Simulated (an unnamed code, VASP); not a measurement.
ZnO in VASP and in the unnamed code

File INCAR:

```
SYSTEM = ZnO
ALGO = Normal ; EDIFF = 1E-6
ENCUT = 600 ; GGA = PS
GGA_COMPAT = .False. ; ISIF = 2
ISMEAR = -1 ; LASPH = .True.
LCHARG = .False. ; LREAL = .False.
LWAVE = .False. ; NBANDS = 26
NELM = 120 ; PREC = Accurate
SIGMA = 0.05
```

KPOINTS

```
k-points
0
Gamma
  9 9 5
  0 0 0
```

File POSCAR:

```
ZnO
1.0
    3.2493080000      0.0000000000      0.0000000000
   -1.6246540000      2.8139832727      0.0000000000
    0.0000000000      0.0000000000      5.2057090000
Zn O
2 2
Direct
    0.6695610000      0.3413150000     -0.0076450000
    0.3193350000      0.6515870000      0.5141600000
    0.3316920000      0.6765420000      0.8878760000
    0.6806100000      0.3351250000      0.3848630000
```

The input input.yaml:

```yaml
crystal:
  lattice:
    - [3.249308, 0.0, 0.0]
    - [-1.624654, 2.8139832727, 0.0]
    - [0.0, 0.0, 5.205709]
  atoms:
    - { symbol: Zn, position: [0.669561, 0.341315, -0.007645] }
    - { symbol: Zn, position: [0.319335, 0.651587, 0.51416] }
    - { symbol: O, position: [0.331692, 0.676542, 0.887876] }
    - { symbol: O, position: [0.68061, 0.335125, 0.384863] }
hamiltonian:
  xc: pbesol
  pseudopotentials: { kind: paw }
kpoints:
  mp_grid: { grid: [9, 9, 5] }
scf:
  occupations: { method: fermi_dirac, width: 0.05 }
output:
  forces: true
  stress: true
  eigenvalues: true
  write_density: true
  write_potential: true
  elf: true
  volumetric_format: npy
```

Change from the starting cell: atoms moved at random, drawn with an rms of 0.05 Å.

Alike in both runs: task single point; functional PBEsol; k mesh 9 × 9 × 5; occupations fermi-dirac, width 0.05 eV; no spin polarisation.

```csv
,VASP,unnamed code
version,VASP 6.6.1,unnamed code
potentials or method,"VASP PAW PBE potentials, release 64 (Zn, O)",unnamed-code PAW
plane-wave cutoff (eV),600,420
valence electrons in the cell,36,36
```

The unnamed code gave:

| Property | Result |
| --- | --- |
| gap on the k mesh at the Fermi level (eV) | 0.67 |
| least direct gap on the mesh (eV) | 0.67 |
| pressure (GPa) | -1.0 |
| traceless stress, the component that is largest in VASP (GPa) | 2.03 |
| rms of the force components (eV/Å) | 0.414 |

Task: What did VASP give for the same quantities?

Result: gap on the k mesh at the Fermi level (eV): 0.66; least direct gap on the mesh (eV): 0.66; pressure (GPa): -0.2; traceless stress, the component that is largest in VASP (GPa): 2.16; rms of the force components (eV/Å): 0.427.

VASP's potentials were made for PBE, not for PBEsol. Atom by atom the forces differ by 0.015 eV/Å (rms over components).

Noted on the unnamed code's run: odd divisions of the mesh miss points on the zone boundary, where band edges often lie, so the gap on the mesh can be too wide.

Time and hardware:

|  | VASP | unnamed code |
| --- | --- | --- |
| wall time | not given | 15 s |
| run on | 1 core | 1 thread |
| processor | virtual AMD Turin | Intel Xeon at 2.3 GHz |
| launch command | `mpirun -np 1 vasp_std > vasp.out` | `dft run input.yaml --threads 1 --pin off --max-ram 3584MiB --backend cpu --events-out ev --progress --plain --runs-dir out` |

Each run was timed once on a shared host, so it is rough. A run may also have computed things that aren't shown. The unnamed code was a development build.
